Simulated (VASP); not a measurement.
# MgSe in VASP: further runs, part 2 of 2

VASP 6.6.1. The steps go on from the part before.

## (3) Single point, r2SCAN

This run uses another cell than the first one, of 20.49 Å³/atom, 1.062 times its volume.

File POSCAR:

```
MgSe
1.0
    0.0000000000      2.7362693761      2.7362693761
    2.7362693761      0.0000000000      2.7362693761
    2.7362693761      2.7362693761      0.0000000000
Mg Se
1 1
Direct
    0.0000000000      0.0000000000      0.0000000000
    0.5000000000      0.5000000000      0.5000000000
```

File INCAR.step1:

```
PREC = Accurate ; ENCUT = 660
ISMEAR = 0 ; SIGMA = 0.01
LREAL = F ; LASPH = T
NELM = 120 ; NBANDS = 11
GGA = PE ; ALGO = Normal
EDIFF = 1E-5 ; LWAVE = T
LCHARG = F ; GGA_COMPAT = F
```

File INCAR.step2:

```
PREC = Accurate ; ENCUT = 660
EDIFF = 1E-6 ; ISMEAR = 0
SIGMA = 0.01 ; LREAL = F
LASPH = T ; NELM = 120
ALGO = Normal ; ISIF = 2
LWAVE = F ; LCHARG = F
METAGGA = R2SCAN ; LMIXTAU = T
NBANDS = 11 ; ISTART = 1
GGA_COMPAT = F
```

File KPOINTS:

```
Automatic mesh
0
Gamma
  8 8 8
```

Potentials or basis: VASP PAW PBE potentials, release 64 (Mg, Se).

The run is started by

```bash
$ cat potpaw_PBE.64/Mg/POTCAR potpaw_PBE.64/Se/POTCAR > POTCAR
$ cp INCAR.step1 INCAR
$ mpirun -np 1 vasp_std > vasp.out
$ cp INCAR.step2 INCAR
$ mpirun -np 1 vasp_std > vasp.out
```

OUTCAR:

```text
PREC = Accurate
   ENCUT = 660
   EDIFF = 1E-6
   ISMEAR = 0
   LREAL = F
   LASPH = T
   NELM = 120
   ISIF = 2
   METAGGA = R2SCAN
   ISTART = 1

 ion  position               nearest neighbor table
   1  0.000  0.000  0.000-   2 2.74   2 2.74   2 2.74   2 2.74   2 2.74   2 2.74
   2  0.500  0.500  0.500-   1 2.74   1 2.74   1 2.74   1 2.74   1 2.74   1 2.74

  LATTYP: Found a face centered cubic cell.
 ALAT       =     5.4725387522

  Lattice vectors:

 A1 = (   0.0000000000,   2.7362693761,   2.7362693761)
 A2 = (   2.7362693761,   0.0000000000,   2.7362693761)
 A3 = (   2.7362693761,   2.7362693761,   0.0000000000)

Analysis of symmetry for initial positions (statically):
=====================================================================
 Subroutine PRICEL returns:
 Original cell was already a primitive cell.

 Routine SETGRP: Setting up the symmetry group for a
 face centered cubic supercell.

 Subroutine GETGRP returns: Found 48 space group operations
 (whereof 48 operations were pure point group operations)
 out of a pool of 48 trial point group operations.

The static configuration has the point symmetry O_h .

Analysis of symmetry for dynamics (positions and initial velocities):
=====================================================================
 Subroutine PRICEL returns:
 Original cell was already a primitive cell.

 Routine SETGRP: Setting up the symmetry group for a
 face centered cubic supercell.

 Subroutine GETGRP returns: Found 48 space group operations
 (whereof 48 operations were pure point group operations)
 out of a pool of 48 trial point group operations.

The dynamic configuration has the point symmetry O_h .

 Subroutine INISYM returns: Found 48 space group operations
 (whereof 48 operations are pure point group operations),
 and found     1 'primitive' translations

[... 114 lines left out ...]
     AMIX_MAG =   1.60;   BMIX_MAG =  1.00
  volume/ion in A,a.u.               =      20.49       138.25
  Fermi-wavevector in a.u.,A,eV,Ry     =   0.949735  1.794740 12.272420  0.901997
  Thomas-Fermi vector in A             =   2.078046
   LORBIT       =      0    0 simple, 1 ext, 2 COOP (PROOUT), +10 PAW based schemes
   METAGGA = R2SCAN    functional components
   LHFCALC =     F    Hartree Fock is set to
   AEXX    =    0.0000 exact exchange contribution
   IVDW    =     0    specifies the selected vdW correction
   LEPSILON=     F    determine dielectric tensor
   LRPA    =     F    only Hartree local field effects (RPA)
 non-spin polarized calculation
 Gauss-broadening in eV      SIGMA  =   0.01
  energy-cutoff  :      660.00
  volume of cell :       40.97
 maximum number of plane-waves:      1604
   NGX = 17   NGY = 17   NGZ = 17

 number of electron       8.0000000 magnetization

 Free energy of the ion-electron system (eV)
  ---------------------------------------------------
  ext. energy  EPLUGINS =         0.00000000
  ---------------------------------------------------
  free energy    TOTEN  =       -21.38139630 eV

  energy without entropy =      -21.38139630  energy(sigma->0) =      -21.38139630

 E-fermi :   2.9652     XC(G=0):  -9.8050

 val. band max:        2.8698325310   @ k =   0.0000   0.0000   0.0000
 cond. band min:       5.3102335390   @ k =   0.5000   0.5000   0.0000
 fundamental gap:      2.4404010080
 Fermi energy:         2.9652142157

 k-point     1 :       0.0000    0.0000    0.0000
  band No.  band energies     occupation
      1     -10.4506      2.00000
      2       2.8698      2.00000
      3       2.8698      2.00000
      4       2.8698      2.00000
      5       6.2800      0.00000
      6      10.8995      0.00000
      7      10.8995      0.00000
      8      10.8995      0.00000
      9      13.4178      0.00000
     10      13.4178      0.00000
     11      14.8342      0.00000
[... 309 lines left out ...]
 k-point    24 :      -0.3750    0.2500    0.1250
  band No.  band energies     occupation
      1      -9.1471      2.00000
      2      -1.5190      2.00000
      3       0.6686      2.00000
      4       1.6646      2.00000
      5       8.2316      0.00000
      6       8.9506      0.00000
      7      11.2791      0.00000
      8      12.6893      0.00000
      9      14.7912      0.00000
     10      15.5825      0.00000
     11      18.0157      0.00000

 [... further k-points ...]
[... 5 lines left out ...]
  --------------------------------------------------------------------------------------
  -------------------------------------------------------------------------------------
  Total       -0.0807668     -0.0807668     -0.0807668      0.0000000      0.0000000     -0.0000000
  in kB       -3.1581797     -3.1581797     -3.1581797      0.0000000      0.0000000     -0.0000000
  external PRESSURE =      -3.1581797 kB  Pullay stress =       0.0000000 kB

 VOLUME and BASIS-vectors are now :
 -----------------------------------------------------------------------------
  energy-cutoff  :      660.00
  volume of cell :       40.97
      direct lattice vectors                 reciprocal lattice vectors
     0.000000000  2.736269376  2.736269376    -0.182730547  0.182730547  0.182730547
     2.736269376  0.000000000  2.736269376     0.182730547 -0.182730547  0.182730547
     2.736269376  2.736269376  0.000000000     0.182730547  0.182730547 -0.182730547

 POSITION                                       TOTAL-FORCE (eV/Angst)
 -----------------------------------------------------------------------------------
      0.00000      0.00000      0.00000        -0.000000     -0.000000      0.000000
      2.73627      2.73627      2.73627         0.000000      0.000000     -0.000000
 -----------------------------------------------------------------------------------
    total drift:                               -0.000000     -0.000000      0.000000

  FREE ENERGIE OF THE ION-ELECTRON SYSTEM (eV)
  ---------------------------------------------------
  free  energy   TOTEN  =       -21.3813962995 eV

  energy  without entropy=      -21.3813962995  energy(sigma->0) =      -21.38139630
```

OSZICAR.step1:

```text
N       E                     dE             d eps       ncg     rms          rms(c)
DAV:   1     0.272679670089E+02    0.27268E+02   -0.38505E+03   638   0.704E+02
DAV:   2    -0.612163783256E+01   -0.33390E+02   -0.31570E+02   769   0.105E+02
DAV:   3    -0.778414309242E+01   -0.16625E+01   -0.16599E+01   791   0.252E+01
DAV:   4    -0.779240349326E+01   -0.82604E-02   -0.82598E-02   724   0.207E+00
DAV:   5    -0.779245494497E+01   -0.51452E-04   -0.51451E-04   763   0.165E-01    0.297E+00
DAV:   6    -0.753137945183E+01    0.26108E+00   -0.46044E-01   710   0.253E+00    0.187E+00
DAV:   7    -0.748862588169E+01    0.42754E-01   -0.20791E-01   716   0.183E+00    0.940E-01
DAV:   8    -0.748816943702E+01    0.45644E-03   -0.10017E-02   692   0.531E-01    0.254E-01
DAV:   9    -0.748806741463E+01    0.10202E-03   -0.30364E-04   707   0.925E-02    0.119E-01
DAV:  10    -0.748807852773E+01   -0.11113E-04   -0.13917E-04   716   0.507E-02    0.236E-02
DAV:  11    -0.748807534807E+01    0.31797E-05   -0.19385E-05   600   0.177E-02
   1 F= -.74880753E+01 E0= -.74880753E+01  d E =-.338897E-37
```

It took 35 s on 1 thread of Intel Xeon Platinum 8559C (Emerald Rapids), shared host; peak memory 0.19 GiB.

Results:

```yaml
Free_energy: -21.3814 eV
Pressure: -0.3 GPa
Band_gap_on_the_k_mesh: 2.44 eV, indirect (least direct gap 3.41 eV)
```

Levels at points of the mesh, in eV from the valence-band top:
```tsv
k point	band 2	band 3	band 4	band 5	band 6	band 7
(0.00, 0.00, 0.00)	0.00	0.00	0.00	3.41	8.03	8.03
(0.50, 0.00, 0.00)	-4.91	-0.60	-0.60	4.51	6.70	6.70
(0.50, 0.50, 0.00)	-4.26	-1.79	-1.79	2.44	4.56	12.74
```

Caveat: the PAW data sets were made with another functional, which shifts forces and pressure a little. A k mesh can miss the band edges.

## (4) Single point, PBE (uniaxial x strain -1.5%)

File INCAR:

```
PREC     = Accurate       # precision mode
ENCUT    = 600            # plane-wave cutoff, eV
EDIFF    = 1E-6           # SCF threshold, eV
ISMEAR   = -1             # smearing method
SIGMA    = 0.02           # smearing width, eV
LREAL    = False          # projectors in reciprocal space
LASPH    = True           # aspherical terms in the spheres
NELM     = 120            # most SCF steps
ALGO     = Normal         # electronic algorithm
ISIF     = 2              # what is computed and relaxed
LWAVE    = False          # write WAVECAR
LCHARG   = False          # write CHGCAR
GGA      = PE             # functional
NBANDS   = 11             # bands
GGA_COMPAT= False
```

KPOINTS is that of step 3.

File POSCAR:

```
MgSe
1.0
    0.0000000000      2.7362693761      2.7362693761
    2.6952253354      0.0000000000      2.7362693761
    2.6952253354      2.7362693761      0.0000000000
Mg Se
1 1
Direct
    0.0000000000      0.0000000000      0.0000000000
    0.5000000000      0.5000000000      0.5000000000
```

The run is started by

```bash
$ cat potpaw_PBE.64/Mg/POTCAR potpaw_PBE.64/Se/POTCAR > POTCAR
$ mpirun -np 1 vasp_std > vasp.out
```

Run time: 12 s. Hardware: 1 thread of Intel Xeon Platinum 8559C (Emerald Rapids), shared host; peak memory 0.19 GiB.

The run converged. Its results:

```yaml
Free_energy: -7.4800 eV
Pressure: 2.2 GPa
Band_gap_on_the_k_mesh: 1.74 eV, indirect (least direct gap 2.59 eV)
```

Stress tensor (GPa, compression positive):
```
3.16 0.00 0.00
0.00 1.67 0.00
0.00 0.00 1.67
```

Levels at points of the mesh, in eV from the valence-band top:
```
           k point  band 1  band 2  band 3  band 4  band 5  band 6  band 7  band 8
(0.00, 0.00, 0.00)  -12.99   -0.08    0.00    0.00    2.59    7.34    7.34    7.48
(0.50, 0.00, 0.00)  -11.86   -5.00   -0.64   -0.59    3.80    6.00    6.16    8.63
(0.50, 0.50, 0.00)  -11.55   -4.31   -1.87   -1.73    1.81    3.94   11.71   12.00
(0.00, 0.50, 0.50)  -11.50   -4.30   -1.87   -1.87    1.74    3.89   11.85   12.13
```

Caveat: the cell differs from its parent crystal (uniaxial x strain -1.5%).

## (5) Summary

```csv
level,cell,cutoff (eV),smearing,gap on the mesh (eV),pressure (GPa)
r2SCAN,"a = 3.792 Å, angles 60.0°, 2 atoms",660,gaussian 0.01 eV,2.55,4.2
r2SCAN,"a = 3.870 Å, angles 60.0°, 2 atoms",660,gaussian 0.01 eV,2.44,-0.3
PBE,"a = 3.870, b = 3.841, c = 3.841 Å, angles 60.5, 59.8, 59.8°, 2 atoms",600,fermi-dirac 0.02 eV,1.74,2.2
```

Alike in all rows: task single point; potentials or basis VASP PAW PBE potentials, release 64 (Mg, Se); no spin polarisation; k mesh 8 × 8 × 8.

Caveats: the PAW data sets were made with another functional, which shifts forces and pressure a little (some runs).

Absolute energies hang on the potentials; compare differences alone.
